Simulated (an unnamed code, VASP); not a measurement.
**ZnF2 in VASP and in the unnamed code**

Contents of POSCAR:

```
ZnF2
1.0
    4.7025063948      0.0000000000      0.0000000000
    0.0000000000      4.7025063948      0.0000000000
    0.0000000000      0.0000000000      3.1273502799
Zn F
2 4
Direct
    0.5000000000      0.5000000000      0.5000000000
    0.0000000000      0.0000000000      0.0000000000
    0.6968813135      0.6968813135      0.0000000000
    0.8031186865      0.1968813135      0.5000000000
    0.3031186865      0.3031186865      0.0000000000
    0.1968813135      0.8031186865      0.5000000000
```

INCAR.step1

```
ALGO     = Normal         # electronic algorithm
EDIFF    = 1E-5           # SCF threshold, eV
ENCUT    = 660            # plane-wave cutoff, eV
GGA      = PE             # functional
GGA_COMPAT= False        
ISMEAR   = 0              # smearing method
LASPH    = True           # aspherical terms in the spheres
LCHARG   = False          # write CHGCAR
LREAL    = False          # projectors in reciprocal space
LWAVE    = True           # write WAVECAR
NBANDS   = 35             # bands
NELM     = 120            # most SCF steps
PREC     = Accurate       # precision mode
SIGMA    = 0.02           # smearing width, eV
```

File INCAR.step2:

```
ALGO     = Normal         # electronic algorithm
EDIFF    = 1E-6           # SCF threshold, eV
ENCUT    = 660            # plane-wave cutoff, eV
GGA_COMPAT= False        
ISIF     = 2              # what is computed and relaxed
ISMEAR   = 0              # smearing method
ISTART   = 1            
LASPH    = True           # aspherical terms in the spheres
LCHARG   = True           # write CHGCAR
LELF     = True           # ELF
LMIXTAU  = True         
LREAL    = False          # projectors in reciprocal space
LVHAR    = True         
LWAVE    = False          # write WAVECAR
METAGGA  = R2SCAN         # meta-GGA
NBANDS   = 35             # bands
NELM     = 120            # most SCF steps
PREC     = Accurate       # precision mode
SIGMA    = 0.02           # smearing width, eV
```

KPOINTS

```
k-points
0
Gamma
  6 6 8
```

Input for the unnamed code:

```yaml
crystal:
  lattice:
    - [4.7025063792, 0.0, 0.0]
    - [0.0, 4.7025063792, 0.0]
    - [0.0, 0.0, 3.1273502938]
  atoms:
    - { symbol: Zn, position: [0.5, 0.5, 0.5] }
    - { symbol: Zn, position: [0.0, 0.0, 0.0] }
    - { symbol: F, position: [0.6968813123, 0.6968813123, 0.0] }
    - { symbol: F, position: [0.8031186877, 0.1968813123, 0.5] }
    - { symbol: F, position: [0.3031186877, 0.3031186877, 0.0] }
    - { symbol: F, position: [0.1968813123, 0.8031186877, 0.5] }
basis:
  ecutwfc: 500
kpoints:
  mp_grid: { grid: [6, 6, 8] }
  band_path: { path: [VBM, CBM], npoints: 2 }
hamiltonian:
  xc: r2scan
scf:
  occupations: { method: gaussian, width: 0.02 }
output:
  forces: true
  stress: true
  eigenvalues: true
checkpoint:
  read: start.run
  write: ck
  compress: false
  write_wavefunctions: false
  write_every: 100000
```

Alike in both runs: task single point; functional r2SCAN; k mesh 6 × 6 × 8; occupations gaussian, width 0.02 eV; no spin polarisation.

|  | VASP | unnamed code |
| --- | --- | --- |
| version | VASP 6.6.1 | unnamed code |
| potentials or method | VASP PAW PBE potentials, release 64 (Zn, F) | scalar-relativistic, plane waves, PAW |
| plane-wave cutoff (eV) | 660 | 500 |
| valence electrons in the cell | 52 | 52 |

The unnamed code gave:

- gap on the k mesh at the Fermi level (eV): 4.28
- least direct gap on the mesh (eV): 4.28
- pressure (GPa): 0.0
- traceless stress, the component that is largest in VASP (GPa): -0.02
- rms of the force components (eV/Å): 0.002

**Question.** What did VASP give for the same quantities?

**Answer.** gap on the k mesh at the Fermi level (eV): 4.22; least direct gap on the mesh (eV): 4.22; pressure (GPa): 0.3; traceless stress, the component that is largest in VASP (GPa): 0.14; rms of the force components (eV/Å): 0.005.

VASP's potentials were made for PBE, not for r2SCAN. Atom by atom the forces differ by 0.007 eV/Å (rms over components). The functional is the same, so the differences come from potentials, cutoffs and numerics.

Cost of the runs:

- unnamed code: 53 s of wall time on 1 thread of an Arm Neoverse N1, started by `dft run input.yaml --threads 1 --pin off --max-ram 2560MiB --backend cpu --events-out ev --progress --plain --runs-dir out`.

Each time is that of a single run on a shared host, so it is rough. A time includes anything else that the run computed. The unnamed code was a development build. These times show the scale of the cost.
